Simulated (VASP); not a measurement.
# FrBr (Fm-3m) in VASP: notebook

FrBr is run at these levels: PBEsol; tasks: single point.

Program: VASP 6.6.1. These are calculated values, not measurements. Logs are shortened: lines on timing, memory, paths and dates and some standing lists are left out, and cuts for length are marked.

### 1 The cell of the first run

Symmetry: Fm-3m, No. 225, cubic system. The conventional cell has a = 7.336 Å, b = 7.336 Å, c = 7.336 Å, α = 90.00°, β = 90.00°, γ = 90.00°. Fr (site symmetry m-3m) has 6 Br at 3.67 Å within 4.8 Å. Within 4.8 Å of Br (site symmetry m-3m) lie 6 Fr at 3.67 Å.

### 2 Single point, PBEsol (49.35 Å³/atom)

Input file INCAR:

```
SYSTEM = FrBr
PREC = Accurate ; ENCUT = 500
EDIFF = 1E-6 ; ISMEAR = 0
SIGMA = 0.05 ; LREAL = .FALSE.
LASPH = .TRUE. ; NELM = 120
ALGO = Normal ; ISIF = 2
LWAVE = .FALSE. ; LCHARG = .FALSE.
GGA = PS ; NBANDS = 15
GGA_COMPAT = .FALSE.
```

Input file KPOINTS:

```
regular mesh
0
G
  4 4 4
  0 0 0
```

Input file POSCAR:

```
FrBr
1.0
    0.0000000000      3.6679460078      3.6679460078
    3.6679460078      0.0000000000      3.6679460078
    3.6679460078      3.6679460078      0.0000000000
Fr Br
1 1
Direct
    0.5000000000      0.5000000000      0.5000000000
    0.0000000000      0.0000000000      0.0000000000
```

Potentials or basis: VASP PAW PBE potentials, release 64 (Fr_sv, Br).

Started as:

```console
cat potpaw_PBE.64/Fr_sv/POTCAR potpaw_PBE.64/Br/POTCAR > POTCAR
mpirun -np 1 vasp_std > vasp.out
```

OUTCAR:

```text
SYSTEM = FrBr
   PREC = Accurate
   ENCUT = 500
   EDIFF = 1E-6
   ISMEAR = 0
   LREAL = .FALSE.
   LASPH = .TRUE.
   NELM = 120
   ISIF = 2
   GGA = PS

 ion  position               nearest neighbor table
   1  0.500  0.500  0.500-
   2  0.000  0.000  0.000-

  LATTYP: Found a face centered cubic cell.
 ALAT       =     7.3358920156

  Lattice vectors:

 A1 = (   0.0000000000,   3.6679460078,   3.6679460078)
 A2 = (   3.6679460078,   0.0000000000,   3.6679460078)
 A3 = (   3.6679460078,   3.6679460078,   0.0000000000)

Analysis of symmetry for initial positions (statically):
=====================================================================
 Subroutine PRICEL returns:
 Original cell was already a primitive cell.

 Routine SETGRP: Setting up the symmetry group for a
 face centered cubic supercell.

 Subroutine GETGRP returns: Found 48 space group operations
 (whereof 48 operations were pure point group operations)
 out of a pool of 48 trial point group operations.

The static configuration has the point symmetry O_h .

Analysis of symmetry for dynamics (positions and initial velocities):
=====================================================================
 Subroutine PRICEL returns:
 Original cell was already a primitive cell.

 Routine SETGRP: Setting up the symmetry group for a
 face centered cubic supercell.

 Subroutine GETGRP returns: Found 48 space group operations
 (whereof 48 operations were pure point group operations)
 out of a pool of 48 trial point group operations.

The dynamic configuration has the point symmetry O_h .

 Subroutine INISYM returns: Found 48 space group operations
 (whereof 48 operations are pure point group operations),
 and found     1 'primitive' translations

----------------------------------------------------------------------------------------

                                     Primitive cell

  volume of cell :      98.6958

  direct lattice vectors                    reciprocal lattice vectors
     0.000000000  3.667946008  3.667946008    -0.136316074  0.136316074  0.136316074
     3.667946008  0.000000000  3.667946008     0.136316074 -0.136316074  0.136316074
     3.667946008  3.667946008  0.000000000     0.136316074  0.136316074 -0.136316074

  length of vectors
     5.187258990  5.187258990  5.187258990     0.236106366  0.236106366  0.236106366

  position of ions in fractional coordinates (direct lattice)
     0.500000000  0.500000000  0.500000000
     0.000000000  0.000000000  0.000000000

  ion indices of the primitive-cell ions
   primitive index   ion index
                 1           1
                 2           2

----------------------------------------------------------------------------------------

 KPOINTS: regular mesh

Automatic generation of k-mesh.
 Grid dimensions read from file:
 generate k-points for:    4    4    4

 Generating k-lattice:

  Cartesian coordinates                     Fractional coordinates (reciprocal lattice)
    -0.034079019  0.034079019  0.034079019     0.250000000  0.000000000  0.000000000
     0.034079019 -0.034079019  0.034079019     0.000000000  0.250000000  0.000000000
     0.034079019  0.034079019 -0.034079019     0.000000000  0.000000000  0.250000000

  Length of vectors
     0.059026592  0.059026592  0.059026592

  Shift w.r.t. Gamma in fractional coordinates (k-lattice)
     0.000000000  0.000000000  0.000000000

 Subroutine IBZKPT returns following result:
 ===========================================

 Found      8 irreducible k-points:

 Following reciprocal coordinates:
            Coordinates               Weight
  0.000000  0.000000  0.000000      1.000000
  0.250000  0.000000  0.000000      8.000000
  0.500000  0.000000  0.000000      4.000000
  0.250000  0.250000  0.000000      6.000000
  0.500000  0.250000  0.000000     24.000000
 -0.250000  0.250000  0.000000     12.000000
  0.500000  0.500000  0.000000      3.000000
 -0.250000  0.500000  0.250000      6.000000
   k-points           NKPTS =      8   k-points in BZ     NKDIM =      8   number of bands    NBANDS=     15
   number of dos      NEDOS =    301   number of ions     NIONS =      2
   total plane-waves  NPLWV =  64000
   dimension x,y,z NGX =    40 NGY =   40 NGZ =   40
   dimension x,y,z NGXF=    80 NGYF=   80 NGZF=   80
   ions per type =               1   1
   NGX,Y,Z   is equivalent  to a cutoff of  12.82, 12.82, 12.82 a.u.
   NGXF,Y,Z  is equivalent  to a cutoff of  25.64, 25.64, 25.64 a.u.
 SYSTEM =  FrBr
   PREC   = accura    normal or accurate (medium, high low for compatibility)
   ISTART =      0    job   : 0-new  1-cont  2-samecut
   ICHARG =      2    charge: 1-file 2-atom 10-const
   ISPIN  =      1    spin polarized calculation?
   LNONCOLLINEAR =      F non collinear calculations
   LSORBIT =      F    spin-orbit coupling
   LASPH  =      T    aspherical Exc in radial PAW
   ENCUT  =  500.0 eV  36.75 Ry    6.06 a.u.   9.46  9.46  9.46*2*pi/ulx,y,z
   NELM   =    120;   NELMIN=  2; NELMDL= -5     # of ELM steps
   EDIFF  = 0.1E-05   stopping-criterion for ELM
   LREAL  =      F    real-space projection
   EDIFFG = 0.1E-04   stopping-criterion for IOM
   NSW    =      0    number of steps for IOM
   IBRION =     -1    ionic relax: 0-MD 1-quasi-New 2-CG
   NFREE  =      0    steps in history (QN), initial steepest desc. (CG)
   ISIF   =      2    stress and relaxation
   ISYM   =      2    0-nonsym 1-usesym 2-fastsym
   POTIM  = 0.5000    time-step for ionic-motion
   TEBEG  =    0.0;   TEEND  =   0.0 temperature during run
   PSTRESS=    0.0 pullay stress
   NELECT =      16.0000    total number of electrons
   NUPDOWN=      -1.0000    fix difference up-down
   EMIN   =  10.00;   EMAX   =-10.00  energy-range for DOS
   EFERMI =   0.00;   METHOD = LEGACY
   ISMEAR =     0;   SIGMA  =   0.05  broadening in eV -4-tet -1-fermi 0-gaus
   EFERMI_NEDOS =   21; number of points for ismear=-14 and -15
   IALGO  =     38    algorithm
   IMIX   =      4    mixing-type and parameters
     AMIX     =   0.40;   BMIX     =  1.00
     AMIX_MAG =   1.60;   BMIX_MAG =  1.00
  volume/ion in A,a.u.               =      49.35       333.02
  Fermi-wavevector in a.u.,A,eV,Ry     =   0.892651  1.686867 10.841483  0.796827
  Thomas-Fermi vector in A             =   2.014628
   LORBIT       =      0    0 simple, 1 ext, 2 COOP (PROOUT), +10 PAW based schemes
   GGA     = PS    functional components
   LHFCALC =     F    Hartree Fock is set to
   AEXX    =    0.0000 exact exchange contribution
   IVDW    =     0    specifies the selected vdW correction
   LEPSILON=     F    determine dielectric tensor
   LRPA    =     F    only Hartree local field effects (RPA)
 non-spin polarized calculation
 Gauss-broadening in eV      SIGMA  =   0.05
  energy-cutoff  :      500.00
  volume of cell :       98.70
 maximum number of plane-waves:      2525
 NGX is ok and might be reduce to    40
   NGX = 19   NGY = 19   NGZ = 19

 number of electron      15.9999998 magnetization

 Free energy of the ion-electron system (eV)
  ---------------------------------------------------
  ext. energy  EPLUGINS =         0.00000000
  ---------------------------------------------------
  free energy    TOTEN  =        -6.11084984 eV

  energy without entropy =       -6.11084984  energy(sigma->0) =       -6.11084984

 E-fermi :  -0.9964     XC(G=0):  -7.3772

 val. band max:       -1.2445134181   @ k =   0.5000   0.5000   0.0000
 cond. band min:       2.5525168786   @ k =   0.0000   0.0000   0.0000
 fundamental gap:      3.7970302967
 Fermi energy:        -0.9963606684

 k-point     1 :       0.0000    0.0000    0.0000
  band No.  band energies     occupation
      1     -22.5975      2.00000
      2     -13.4038      2.00000
      3      -6.3145      2.00000
      4      -6.3145      2.00000
      5      -6.3145      2.00000
      6      -1.3341      2.00000
      7      -1.3341      2.00000
      8      -1.3341      2.00000
      9       2.5525      0.00000
     10       5.1735      0.00000
     11       5.1735      0.00000
     12       5.1735      0.00000
     13       6.1000      0.00000
     14       6.1000      0.00000
     15       7.9188      0.00000

 k-point     2 :       0.2500    0.0000    0.0000
  band No.  band energies     occupation
      1     -22.5902      2.00000
      2     -13.4190      2.00000
      3      -6.3741      2.00000
      4      -6.3151      2.00000
      5      -6.3151      2.00000
      6      -1.7952      2.00000
      7      -1.5423      2.00000
      8      -1.5423      2.00000
      9       3.8975      0.00000
     10       5.0449      0.00000
     11       5.8310      0.00000
     12       5.8310      0.00000
     13       7.0151      0.00000
     14       7.0151      0.00000
     15       9.6310      0.00000

 k-point     3 :       0.5000    0.0000    0.0000
  band No.  band energies     occupation
      1     -22.5828      2.00000
      2     -13.4343      2.00000
      3      -6.4338      2.00000
      4      -6.3152      2.00000
      5      -6.3152      2.00000
      6      -2.1342      2.00000
      7      -1.7321      2.00000
      8      -1.7321      2.00000
      9       5.2784      0.00000
     10       5.7133      0.00000
     11       7.1415      0.00000
     12       7.1415      0.00000
     13       8.1934      0.00000
     14       8.1934      0.00000
     15       8.8356      0.00000
[... 55 lines left out ...]
 k-point     7 :       0.5000    0.5000    0.0000
  band No.  band energies     occupation
      1     -22.5789      2.00000
      2     -13.3918      2.00000
      3      -6.7902      2.00000
      4      -6.5069      2.00000
      5      -6.5069      2.00000
      6      -1.2781      2.00000
      7      -1.2781      2.00000
      8      -1.2445      2.00000
      9       3.6593      0.00000
     10       5.0900      0.00000
     11       7.1822      0.00000
     12       7.2233      0.00000
     13       7.3236      0.00000
     14       8.8034      0.00000
     15       8.8034      0.00000

 k-point     8 :      -0.2500    0.5000    0.2500
  band No.  band energies     occupation
      1     -22.5786      2.00000
      2     -13.4048      2.00000
      3      -6.6517      2.00000
      4      -6.6517      2.00000
      5      -6.3340      2.00000
      6      -1.8075      2.00000
      7      -1.2841      2.00000
      8      -1.2841      2.00000
      9       5.0305      0.00000
     10       5.0305      0.00000
     11       6.2602      0.00000
     12       6.4368      0.00000
     13       8.6181      0.00000
     14       8.8603      0.00000
     15       9.4398      0.00000

------------------------ aborting loop because EDIFF is reached ----------------------------------------

  FORCE on cell =-STRESS in cart. coord.  units (eV):
  Direction    XX          YY          ZZ          XY          YZ          ZX
  --------------------------------------------------------------------------------------
  -------------------------------------------------------------------------------------
  Total        0.0030754      0.0030754      0.0030754     -0.0000000      0.0000000     -0.0000000
  in kB        0.0499240      0.0499240      0.0499240     -0.0000000      0.0000000     -0.0000000
  external PRESSURE =       0.0499240 kB  Pullay stress =       0.0000000 kB

 VOLUME and BASIS-vectors are now :
 -----------------------------------------------------------------------------
  energy-cutoff  :      500.00
  volume of cell :       98.70
      direct lattice vectors                 reciprocal lattice vectors
     0.000000000  3.667946008  3.667946008    -0.136316074  0.136316074  0.136316074
     3.667946008  0.000000000  3.667946008     0.136316074 -0.136316074  0.136316074
     3.667946008  3.667946008  0.000000000     0.136316074  0.136316074 -0.136316074

 POSITION                                       TOTAL-FORCE (eV/Angst)
 -----------------------------------------------------------------------------------
      3.66795      3.66795      3.66795         0.000000      0.000000      0.000000
      0.00000      0.00000      0.00000         0.000000      0.000000      0.000000
 -----------------------------------------------------------------------------------
    total drift:                                0.000000     -0.000000     -0.000000

  FREE ENERGIE OF THE ION-ELECTRON SYSTEM (eV)
  ---------------------------------------------------
  free  energy   TOTEN  =        -6.1108498376 eV

  energy  without entropy=       -6.1108498376  energy(sigma->0) =       -6.11084984
```

Run time: 10 s. Hardware: 1 thread of Intel Xeon 6975P-C (Granite Rapids), shared host; peak memory 0.24 GiB.

Results:

| Quantity | Value |
| --- | --- |
| Free energy | -6.1108 eV |
| Pressure | 0.0 GPa |
| Band gap on the k mesh | 3.80 eV (least direct gap 3.89 eV) |

Caveat: the PAW data sets were made with another functional, which shifts forces and pressure a little; spin-orbit coupling is left out, which moves the levels of the heavy elements.

### 3 Single point, PBEsol (50.27 Å³/atom)

This run uses another cell than the first one, of 50.27 Å³/atom.

Input file INCAR:

```
  PREC = Accurate
  ENCUT = 500
  EDIFF = 1E-6
  ISMEAR = 0
  SIGMA = 0.05
  LREAL = False
  LASPH = True
  NELM = 120
  ALGO = Normal
  ISIF = 2
  LWAVE = False
  LCHARG = True
  GGA = PS
  LELF = True
  LVHAR = True
  NBANDS = 15
  GGA_COMPAT = False
```

Input file KPOINTS:

```
Automatic mesh
0
Gamma
  4 4 4
```

Input file POSCAR:

```
FrBr
1.0
    0.0000000000      3.6907122707      3.6907122707
    3.6907122707      0.0000000000      3.6907122707
    3.6907122707      3.6907122707      0.0000000000
Fr Br
1 1
Direct
    0.5000000000      0.5000000000      0.5000000000
    0.0000000000      0.0000000000      0.0000000000
```

Potentials or basis: VASP PAW PBE potentials, release 64 (Fr_sv, Br).

Started as:

```console
cat potpaw_PBE.64/Fr_sv/POTCAR potpaw_PBE.64/Br/POTCAR > POTCAR
mpirun -np 1 vasp_std > vasp.out
```

Wall time 9.9 s (1 thread of Intel Xeon 6975P-C (Granite Rapids), shared host); peak memory 0.24 GiB.

The run converged. Its results:

```yaml
Free_energy: -6.1097 eV
Pressure: -0.2 GPa
Band_gap_on_the_k_mesh: 3.78 eV (least direct gap 3.85 eV)
```

Levels at points of the mesh, in eV from the valence-band top:
```tsv
k point	band 4	band 5	band 6	band 7	band 8	band 9	band 10	band 11	band 12	band 13
(0.00, 0.00, 0.00)	-5.08	-5.08	-0.07	-0.07	-0.07	3.78	6.43	6.43	6.43	7.34
(0.50, 0.00, 0.00)	-5.09	-5.09	-0.84	-0.45	-0.45	6.49	6.93	8.35	8.35	9.42
(0.50, 0.50, 0.00)	-5.26	-5.26	-0.02	-0.02	0.00	4.95	6.29	8.40	8.41	8.51
```

Caveat: the PAW data sets were made with another functional, which shifts forces and pressure a little; spin-orbit coupling is left out, which moves the levels of the heavy elements.

### 4 Single point, PBEsol (52.92 Å³/atom)

This run uses another cell than the first one, of 52.92 Å³/atom.

Input file INCAR:

```
ALGO = Normal ; EDIFF = 1E-6
ENCUT = 500 ; GGA = PS
GGA_COMPAT = False ; ISIF = 2
ISMEAR = 0 ; LASPH = True
LCHARG = False ; LREAL = False
LWAVE = False ; NBANDS = 15
NELM = 120 ; PREC = Accurate
SIGMA = 0.05
```

Input file KPOINTS:

```
k-points
0
Gamma
  4 4 4
```

Input file POSCAR:

```
FrBr
1.0
    0.0000000000      3.7543577483      3.7543577483
    3.7543577483      0.0000000000      3.7543577483
    3.7543577483      3.7543577483      0.0000000000
Fr Br
1 1
Direct
    0.5000000000      0.5000000000      0.5000000000
    0.0000000000      0.0000000000      0.0000000000
```

Started as:

```console
cat potpaw_PBE.64/Fr_sv/POTCAR potpaw_PBE.64/Br/POTCAR > POTCAR
mpirun -np 1 vasp_std > vasp.out
```

Wall time 8.7 s (1 thread of Intel Xeon 6975P-C (Granite Rapids), shared host); peak memory 0.24 GiB.

It converged, with:

* Free energy: -6.0942 eV
* Pressure: -0.7 GPa
* Band gap on the k mesh: 3.74 eV (least direct gap 3.76 eV)

Levels at points of the mesh, in eV from the valence-band top:
```tsv
k point	band 6	band 7	band 8	band 9	band 10	band 11
(0.00, 0.00, 0.00)	-0.02	-0.02	-0.02	3.74	6.46	6.46
(0.50, 0.00, 0.00)	-0.72	-0.35	-0.35	6.40	6.83	8.24
(0.50, 0.50, 0.00)	-0.01	0.00	0.00	5.04	6.17	8.25
```

Caveat: the PAW data sets were made with another functional, which shifts forces and pressure a little; spin-orbit coupling is left out, which moves the levels of the heavy elements. A k mesh can miss the band edges.

[end of part 1 of 2]
